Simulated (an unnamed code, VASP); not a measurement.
## ZrB: VASP beside the unnamed code

```
Zr B
1.0
     3.42295    0.00000    0.00000
    -1.71148    2.96437    0.00000
     0.00000    0.00000   12.08805
Zr B
4 4
Direct
  0.33333 0.66667 0.11572
  0.66667 0.33333 0.61572
  0.33333 0.66667 0.38428
  0.66667 0.33333 0.88428
  0.00000 0.00000 0.00000
  0.00000 0.00000 0.50000
  0.66667 0.33333 0.25000
  0.33333 0.66667 0.75000
```

Alike in both runs: functional r2SCAN; k mesh 12 × 12 × 4; occupations gaussian, width 0.1 eV; no spin polarisation.

The unnamed code relaxed the structure, and its values are those at the end. VASP's run is a single point on that final structure, the one shown.

|  | VASP | unnamed code |
| --- | --- | --- |
| version | VASP 6.6.1 | unnamed code |
| potentials or method | VASP PAW PBE potentials, release 64 (Zr_sv, B) | scalar-relativistic, plane waves, PAW |
| plane-wave cutoff (eV) | 520 | 500 |
| valence electrons in the cell | 60 | 60 |

```csv
,VASP,unnamed code,unnamed code less VASP
gap on the k mesh at the Fermi level (eV),none,none,-
pressure (GPa),0.0,0.0,-0.05
```

VASP's potentials were made for PBE, not for r2SCAN. A gap of «none» marks a metal or a gap that the smearing closes.

Cost of the runs:

- unnamed code: 241 s of wall time on 1 thread (processor not recorded), started by `dft run input.yaml --threads 1 --pin off --max-ram 2560MiB --backend cpu --events-out ev --progress --plain --runs-dir out`.

Each time is that of a single run on a host shared with other jobs, which can slow it. The unnamed code's time covers its whole relaxation, of 4 steps. The unnamed code was a development build. These times show the scale of the cost.
